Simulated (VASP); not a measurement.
# TiB4Mo (P6/mmm) in VASP: single point with LDA

Aim: the single point of TiB4Mo with LDA.

Everything below comes from runs of VASP 6.6.1. Logs are shortened: lines on timing, memory, paths and dates and some standing lists are left out, and cuts for length are marked.

## Step 1: The cell of the first run

It takes space group P6/mmm (No. 191, hexagonal). The conventional cell has a = 3.053 Å, b = 3.053 Å, c = 6.451 Å, α = 90.00°, β = 90.00°, γ = 120.00°. Ti (site symmetry 6/mmm) has 12 B at 2.36 Å and 6 Ti at 3.05 Å within 3.1 Å. B (site symmetry 3m) has 3 B at 1.76 Å and 3 Ti at 2.36 Å and 3 Mo at 2.42 Å within 2.5 Å. Within 3.3 Å of Mo (site symmetry 6/mmm) lie 12 B at 2.42 Å and 6 Mo at 3.05 Å and 2 Ti at 3.23 Å.

## Step 2: Single point, LDA

INCAR

```
SYSTEM = TiB4Mo
PREC = Accurate ; ENCUT = 500
EDIFF = 1E-6 ; ISMEAR = 1
SIGMA = 0.1 ; LREAL = .False.
LASPH = .True. ; NELM = 120
ALGO = Normal ; ISIF = 2
LWAVE = .False. ; LCHARG = .False.
NBANDS = 28 ; GGA_COMPAT = .False.
```

KPOINTS

```
regular mesh
0
Gamma
  8 8 4
  0 0 0
```

POSCAR

```
TiB4Mo
1.0
    3.0531400000      0.0000000000      0.0000000000
   -1.5265700000      2.6441000000      0.0000000000
    0.0000000000      0.0000000000      6.4505900000
Ti B Mo
1 4 1
Direct
    0.0000000000      0.0000000000      0.5000000000
    0.3333333333      0.6666666667      0.7438000000
    0.3333333333      0.6666666667      0.2562000000
    0.6666666667      0.3333333333      0.7438000000
    0.6666666667      0.3333333333      0.2562000000
    0.0000000000      0.0000000000      0.0000000000
```

Potentials or basis: VASP PAW LDA potentials, release 64 (Ti_sv, B, Mo_sv).

Command:

```sh
$ cat potpaw_LDA.64/Ti_sv/POTCAR potpaw_LDA.64/B/POTCAR potpaw_LDA.64/Mo_sv/POTCAR > POTCAR
$ mpirun -np 1 vasp_std > vasp.out
```

OUTCAR:

```text
SYSTEM = TiB4Mo
   PREC = Accurate
   ENCUT = 500
   EDIFF = 1E-6
   ISMEAR = 1
   LREAL = .False.
   LASPH = .True.
   NELM = 120
   ISIF = 2

 ion  position               nearest neighbor table
   1  0.000  0.000  0.500-   2 2.36   3 2.36   4 2.36   5 2.36   4 2.36   5 2.36   2 2.36   3 2.36
                             4 2.36   5 2.36   2 2.36   3 2.36
   2  0.333  0.667  0.744-   4 1.76   4 1.76   4 1.76   1 2.36   1 2.36   1 2.36   6 2.42   6 2.42
                             6 2.42
   3  0.333  0.667  0.256-   5 1.76   5 1.76   5 1.76   1 2.36   1 2.36   1 2.36   6 2.42   6 2.42
                             6 2.42
   4  0.667  0.333  0.744-   2 1.76   2 1.76   2 1.76   1 2.36   1 2.36   1 2.36   6 2.42   6 2.42
                             6 2.42
   5  0.667  0.333  0.256-   3 1.76   3 1.76   3 1.76   1 2.36   1 2.36   1 2.36   6 2.42   6 2.42
                             6 2.42
   6  0.000  0.000  0.000-   2 2.42   3 2.42   4 2.42   5 2.42   4 2.42   5 2.42   2 2.42   3 2.42
                             4 2.42   5 2.42   2 2.42   3 2.42

  LATTYP: Found a hexagonal cell.
 ALAT       =     3.0531400000
 C/A-ratio  =     2.1127724245

  Lattice vectors:

 A1 = (   3.0531400000,   0.0000000000,   0.0000000000)
 A2 = (  -1.5265700000,   2.6441000000,   0.0000000000)
 A3 = (   0.0000000000,   0.0000000000,   6.4505900000)

Analysis of symmetry for initial positions (statically):
=====================================================================
 Subroutine PRICEL returns:
 Original cell was already a primitive cell.

 Routine SETGRP: Setting up the symmetry group for a
 hexagonal supercell.

 Subroutine GETGRP returns: Found 24 space group operations
 (whereof 24 operations were pure point group operations)
 out of a pool of 24 trial point group operations.

The static configuration has the point symmetry D_6h.

Analysis of symmetry for dynamics (positions and initial velocities):
=====================================================================
 Subroutine PRICEL returns:
 Original cell was already a primitive cell.

 Routine SETGRP: Setting up the symmetry group for a
 hexagonal supercell.

 Subroutine GETGRP returns: Found 24 space group operations
 (whereof 24 operations were pure point group operations)
 out of a pool of 24 trial point group operations.

The dynamic configuration has the point symmetry D_6h.

 Subroutine INISYM returns: Found 24 space group operations
 (whereof 24 operations are pure point group operations),
 and found     1 'primitive' translations

----------------------------------------------------------------------------------------

                                     Primitive cell

  volume of cell :      52.0744

  direct lattice vectors                    reciprocal lattice vectors
     3.053140000  0.000000000  0.000000000     0.327531656  0.189100261  0.000000000
    -1.526570000  2.644100000  0.000000000     0.000000000  0.378200522  0.000000000
     0.000000000  0.000000000  6.450590000     0.000000000  0.000000000  0.155024579

  length of vectors
     3.053140000  3.053142770  6.450590000     0.378200865  0.378200522  0.155024579

  position of ions in fractional coordinates (direct lattice)
     0.000000000  0.000000000  0.500000000
     0.333333333  0.666666667  0.743800000
     0.333333333  0.666666667  0.256200000
     0.666666667  0.333333333  0.743800000
     0.666666667  0.333333333  0.256200000
     0.000000000  0.000000000  0.000000000

  ion indices of the primitive-cell ions
   primitive index   ion index
                 1           1
                 2           2
                 3           3
                 4           4
                 5           5
                 6           6

----------------------------------------------------------------------------------------

 KPOINTS: regular mesh

Automatic generation of k-mesh.
 Grid dimensions read from file:
 generate k-points for:    8    8    4

 Generating k-lattice:

  Cartesian coordinates                     Fractional coordinates (reciprocal lattice)
     0.040941457  0.023637533  0.000000000     0.125000000  0.000000000  0.000000000
     0.000000000  0.047275065  0.000000000     0.000000000  0.125000000  0.000000000
     0.000000000  0.000000000  0.038756145     0.000000000  0.000000000  0.250000000

  Length of vectors
     0.047275108  0.047275065  0.038756145

  Shift w.r.t. Gamma in fractional coordinates (k-lattice)
     0.000000000  0.000000000  0.000000000

 Subroutine IBZKPT returns following result:
 ===========================================

 Found     30 irreducible k-points:

 Following reciprocal coordinates:
            Coordinates               Weight
  0.000000  0.000000  0.000000      1.000000
  0.125000  0.000000  0.000000      6.000000
  0.250000  0.000000  0.000000      6.000000
  0.375000  0.000000  0.000000      6.000000
  0.500000  0.000000  0.000000      3.000000
  0.125000  0.125000  0.000000      6.000000
[... 16 lines left out ...]
  0.250000  0.000000  0.500000      6.000000
  0.375000  0.000000  0.500000      6.000000
 [... further k-points ...]
   k-points           NKPTS =     30   k-points in BZ     NKDIM =     30   number of bands    NBANDS=     28
   number of dos      NEDOS =    301   number of ions     NIONS =      6
   total plane-waves  NPLWV =  27648
   dimension x,y,z NGX =    24 NGY =   24 NGZ =   48
   dimension x,y,z NGXF=    48 NGYF=   48 NGZF=   96
   ions per type =               1   4   1
   NGX,Y,Z   is equivalent  to a cutoff of  13.07, 13.07, 12.37 a.u.
   NGXF,Y,Z  is equivalent  to a cutoff of  26.14, 26.14, 24.74 a.u.
 SYSTEM =  TiB4Mo
   PREC   = accura    normal or accurate (medium, high low for compatibility)
   ISTART =      0    job   : 0-new  1-cont  2-samecut
   ICHARG =      2    charge: 1-file 2-atom 10-const
   ISPIN  =      1    spin polarized calculation?
   LNONCOLLINEAR =      F non collinear calculations
   LSORBIT =      F    spin-orbit coupling
   LASPH  =      T    aspherical Exc in radial PAW
   ENCUT  =  500.0 eV  36.75 Ry    6.06 a.u.   5.57  5.57 11.76*2*pi/ulx,y,z
   NELM   =    120;   NELMIN=  2; NELMDL= -5     # of ELM steps
   EDIFF  = 0.1E-05   stopping-criterion for ELM
   LREAL  =      F    real-space projection
   EDIFFG = 0.1E-04   stopping-criterion for IOM
   NSW    =      0    number of steps for IOM
   IBRION =     -1    ionic relax: 0-MD 1-quasi-New 2-CG
   NFREE  =      0    steps in history (QN), initial steepest desc. (CG)
   ISIF   =      2    stress and relaxation
   ISYM   =      2    0-nonsym 1-usesym 2-fastsym
   POTIM  = 0.5000    time-step for ionic-motion
   TEBEG  =    0.0;   TEEND  =   0.0 temperature during run
   PSTRESS=    0.0 pullay stress
   NELECT =      38.0000    total number of electrons
   NUPDOWN=      -1.0000    fix difference up-down
   EMIN   =  10.00;   EMAX   =-10.00  energy-range for DOS
   EFERMI =   0.00;   METHOD = LEGACY
   ISMEAR =     1;   SIGMA  =   0.10  broadening in eV -4-tet -1-fermi 0-gaus
   EFERMI_NEDOS =   21; number of points for ismear=-14 and -15
   IALGO  =     38    algorithm
   IMIX   =      4    mixing-type and parameters
     AMIX     =   0.40;   BMIX     =  1.00
     AMIX_MAG =   1.60;   BMIX_MAG =  1.00
  volume/ion in A,a.u.               =       8.68        58.57
  Fermi-wavevector in a.u.,A,eV,Ry     =   1.473877  2.785224 29.556133  2.172315
  Thomas-Fermi vector in A             =   2.588717
   LORBIT       =      0    0 simple, 1 ext, 2 COOP (PROOUT), +10 PAW based schemes
   GGA     = CA    functional components
   LHFCALC =     F    Hartree Fock is set to
   AEXX    =    0.0000 exact exchange contribution
   IVDW    =     0    specifies the selected vdW correction
   LEPSILON=     F    determine dielectric tensor
   LRPA    =     F    only Hartree local field effects (RPA)
 non-spin polarized calculation
 Methfessel and Paxton  Order N= 1 SIGMA  =   0.10
  energy-cutoff  :      500.00
  volume of cell :       52.07
 maximum number of plane-waves:      1368
 NGX is ok and might be reduce to    24

 number of electron      37.9999999 magnetization

 Free energy of the ion-electron system (eV)
  ---------------------------------------------------
  ext. energy  EPLUGINS =         0.00000000
  ---------------------------------------------------
  free energy    TOTEN  =       -55.02538741 eV

  energy without entropy =      -55.02383488  energy(sigma->0) =      -55.02486990

 E-fermi :  11.4217     XC(G=0): -13.2360

 val. band max:       11.4098931377   @ k =   0.2500   0.2500   0.0000
 cond. band min:      11.4251425131   @ k =   0.1250   0.0000   0.2500
 fundamental gap:      0.0152493754
 Fermi energy:        11.4217051025

 k-point     1 :       0.0000    0.0000    0.0000
  band No.  band energies     occupation
      1     -50.1516      2.00000
      2     -45.1356      2.00000
      3     -24.6613      2.00000
      4     -24.1462      2.00000
      5     -24.1461      2.00000
      6     -22.0298      2.00000
[... 20 lines left out ...]
     27      16.1791      0.00000
     28      16.1791      0.00000

 k-point     2 :       0.1250    0.0000    0.0000
  band No.  band energies     occupation
      1     -50.1422      2.00000
      2     -45.1278      2.00000
      3     -24.6460      2.00000
      4     -24.2290      2.00000
      5     -24.1652      2.00000
      6     -22.0181      2.00000
[... 20 lines left out ...]
     27      17.0631      0.00000
     28      17.3015      0.00000

 k-point     3 :       0.2500    0.0000    0.0000
  band No.  band energies     occupation
      1     -50.1194      2.00000
      2     -45.1089      2.00000
      3     -24.6089      2.00000
      4     -24.4250      2.00000
      5     -24.2107      2.00000
      6     -21.9897      2.00000
[... 20 lines left out ...]
     27      17.7650      0.00000
     28      17.7693      0.00000

 k-point     4 :       0.3750    0.0000    0.0000
  band No.  band energies     occupation
      1     -50.0965      2.00000
      2     -45.0899      2.00000
      3     -24.6159      2.00000
      4     -24.5715      2.00000
      5     -24.2559      2.00000
      6     -21.9611      2.00000
[... 20 lines left out ...]
     27      17.1693      0.00000
     28      17.4834      0.00000

 k-point     5 :       0.5000    0.0000    0.0000
  band No.  band energies     occupation
      1     -50.0870      2.00000
      2     -45.0821      2.00000
      3     -24.6935      2.00000
      4     -24.5559      2.00000
      5     -24.2745      2.00000
      6     -21.9632      2.00000
[... 20 lines left out ...]
     27      15.9021      0.00000
     28      16.7700      0.00000

 k-point     6 :       0.1250    0.1250    0.0000
  band No.  band energies     occupation
      1     -50.1261      2.00000
      2     -45.1145      2.00000
      3     -24.6198      2.00000
      4     -24.3589      2.00000
      5     -24.2069      2.00000
      6     -21.9980      2.00000
[... 463 lines left out ...]
      5     -24.1461      2.00000
      6     -22.0371      2.00000
[... 20 lines left out ...]
     27      16.3841      0.00000
     28      17.2847      0.00000

 k-point    22 :       0.1250    0.0000    0.5000
  band No.  band energies     occupation
      1     -50.1422      2.00000
      2     -45.1278      2.00000
      3     -24.6416      2.00000
      4     -24.2289      2.00000
      5     -24.1651      2.00000
      6     -22.0251      2.00000
[... 20 lines left out ...]
     27      17.2493      0.00000
     28      17.7696      0.00000

 k-point    23 :       0.2500    0.0000    0.5000
  band No.  band energies     occupation
      1     -50.1194      2.00000
      2     -45.1089      2.00000
      3     -24.6048      2.00000
      4     -24.4249      2.00000
      5     -24.2107      2.00000
      6     -21.9961      2.00000
[... 20 lines left out ...]
     27      16.6841      0.00000
     28      17.0937      0.00000

 k-point    24 :       0.3750    0.0000    0.5000
  band No.  band energies     occupation
      1     -50.0965      2.00000
      2     -45.0900      2.00000
      3     -24.6158      2.00000
      4     -24.5677      2.00000
      5     -24.2558      2.00000
      6     -21.9670      2.00000
[... 20 lines left out ...]
     27      16.0490      0.00000
     28      16.4770      0.00000

 [... further k-points ...]

------------------------ aborting loop because EDIFF is reached ----------------------------------------

  FORCE on cell =-STRESS in cart. coord.  units (eV):
  Direction    XX          YY          ZZ          XY          YZ          ZX
  --------------------------------------------------------------------------------------
  -------------------------------------------------------------------------------------
  Total       -3.9703691     -3.9703787     -4.0252203      0.0000000      0.0000000      0.0000000
  in kB     -122.1567393   -122.1570349   -123.8443528      0.0000000      0.0000000      0.0000000
  external PRESSURE =    -122.7193757 kB  Pullay stress =       0.0000000 kB

 VOLUME and BASIS-vectors are now :
 -----------------------------------------------------------------------------
  energy-cutoff  :      500.00
  volume of cell :       52.07
      direct lattice vectors                 reciprocal lattice vectors
     3.053140000  0.000000000  0.000000000     0.327531656  0.189100261  0.000000000
    -1.526570000  2.644100000  0.000000000     0.000000000  0.378200522  0.000000000
     0.000000000  0.000000000  6.450590000     0.000000000  0.000000000  0.155024579

 POSITION                                       TOTAL-FORCE (eV/Angst)
 -----------------------------------------------------------------------------------
      0.00000      0.00000      3.22530         0.000000      0.000000      0.000000
     -0.00000      1.76273      4.79795        -0.000000     -0.000000      0.058537
     -0.00000      1.76273      1.65264        -0.000000     -0.000000     -0.058537
      1.52657      0.88137      4.79795         0.000000      0.000000      0.058537
      1.52657      0.88137      1.65264         0.000000      0.000000     -0.058537
      0.00000      0.00000      0.00000         0.000000      0.000000      0.000000
 -----------------------------------------------------------------------------------
    total drift:                                0.000000      0.000000      0.000000

  FREE ENERGIE OF THE ION-ELECTRON SYSTEM (eV)
  ---------------------------------------------------
  free  energy   TOTEN  =       -55.0253874079 eV

  energy  without entropy=      -55.0238348753  energy(sigma->0) =      -55.02486990
```

Wall time 26 s (1 thread of Intel Xeon (Emerald Rapids), shared host); peak memory 0.18 GiB.

What came out:

| Item | Value |
| --- | --- |
| Free energy | -55.0254 eV |
| Pressure | -12.3 GPa |
| Largest force | 0.059 eV/Å |
| Band gap on the k mesh | zero (bands 19 and 20 overlap by 1.65 eV) |

Forces on the atoms (eV/Å):
```
Ti   0.000  0.000  0.000
B    0.000  0.000  0.059
B    0.000  0.000 -0.059
B    0.000  0.000  0.059
B    0.000  0.000 -0.059
Mo   0.000  0.000  0.000
```

Stress tensor (GPa, compression positive):
```
-12.22   0.00   0.00
  0.00 -12.22   0.00
  0.00   0.00 -12.38
```

Caveat: the cell stands under tension.
